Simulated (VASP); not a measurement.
A run of VASP 6.6.1:

File POSCAR:

```
AgCl
1.0
    3.4308425132      0.0000000000      0.0000000000
    0.0000000000      3.4308425132      0.0000000000
    0.0000000000      0.0000000000      3.4308425132
Ag Cl
1 1
Direct
    0.0000000000      0.0000000000      0.0000000000
    0.5000000000      0.5000000000      0.5000000000
```

Contents of INCAR.step1:

```
PREC     = Accurate       # precision mode
ENCUT    = 600            # plane-wave cutoff, eV
ISMEAR   = -1             # smearing method
SIGMA    = 0.02           # smearing width, eV
LREAL    = F              # projectors in reciprocal space
LASPH    = T              # aspherical terms in the spheres
NELM     = 60             # most SCF steps
GGA      = PE             # functional
ALGO     = Normal         # electronic algorithm
EDIFF    = 1E-4           # SCF threshold, eV
LWAVE    = T              # write WAVECAR
LCHARG   = F              # write CHGCAR
```

File INCAR.step2:

```
PREC     = Accurate       # precision mode
ENCUT    = 600            # plane-wave cutoff, eV
EDIFF    = 1E-6           # SCF threshold, eV
ISMEAR   = -1             # smearing method
SIGMA    = 0.02           # smearing width, eV
LREAL    = F              # projectors in reciprocal space
LASPH    = T              # aspherical terms in the spheres
NELM     = 60             # most SCF steps
ALGO     = Normal         # electronic algorithm
ISIF     = 3              # what is computed and relaxed
LWAVE    = F              # write WAVECAR
LCHARG   = F              # write CHGCAR
METAGGA  = R2SCAN         # meta-GGA
LMIXTAU  = T            
IBRION   = 2              # ionic algorithm
NSW      = 80             # ionic steps
EDIFFG   = -0.005         # ionic threshold
ISTART   = 1
```

File KPOINTS:

```
regular mesh
0
Gamma
  6 6 6
```

Potentials or basis: VASP PAW PBE potentials, release 64 (Ag, Cl).

Run with:

```sh
$ cat potpaw_PBE.64/Ag/POTCAR potpaw_PBE.64/Cl/POTCAR > POTCAR
$ cp INCAR.step1 INCAR
$ mpirun -np 1 vasp_std > vasp.out
$ cp INCAR.step2 INCAR
$ mpirun -np 1 vasp_std > vasp.out
```

Hardware: 1 thread of AMD EPYC 9755 128-Core Processor, on a shared host.

Question: Estimate the wall time of this run.

Answer: It took 100 s on 1 thread of AMD EPYC 9755 128-Core Processor (shared host), peak memory 0.14 GiB. Counts: k points 20, ion steps 3.
